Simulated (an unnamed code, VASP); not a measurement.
**One calculation of InSe, two programs**

```xyz
2
Lattice="0.0000 2.9635 2.9635 2.9635 0.0000 2.9635 2.9635 2.9635 0.0000" Properties=species:S:1:pos:R:3 pbc="T T T"
In    0.0000    0.0000    0.0000
Se    2.9635    2.9635    2.9635
```

Change from the starting cell: relaxed end of: species swapped into the TmP type (Fm-3m, No. 225).

Alike in both runs: functional PBE; k mesh 16 × 16 × 16; occupations gaussian, width 0.1 eV; no spin polarisation.

The unnamed code relaxed the structure, and its values are those at the end. VASP's run is a single point on that final structure, the one shown.

|  | VASP | unnamed code |
| --- | --- | --- |
| version | VASP 6.6.1 | unnamed code |
| potentials or method | VASP PAW PBE potentials, release 64 (In_d, Se) | scalar-relativistic, plane waves, PAW |
| plane-wave cutoff (eV) | 520 | 420 |
| valence electrons in the cell | 19 | 29 |

|  | VASP | unnamed code | unnamed code less VASP |
| --- | --- | --- | --- |
| gap on the k mesh at the Fermi level (eV) | none | none | - |
| pressure (GPa) | 0.0 | 0.0 | -0.01 |

A gap of «none» marks a metal or a gap that the smearing closes. VASP's potentials hold 19 valence electrons a cell and the unnamed code's 29, so a difference there can come from the potentials and not from the codes.

Run times:

- unnamed code: 32 s of wall time on 1 thread of an Intel Xeon Platinum 8259CL (Skylake/Cascade Lake), started by `dft run input.yaml --threads 1 --pin off --max-ram 3072MiB --backend cpu --events-out ev --progress --plain --runs-dir out`.

Each run was timed once on a shared host, so it is rough. The unnamed code's time covers its whole relaxation, of 3 steps. The unnamed code was a development build. These times show the scale of the cost.
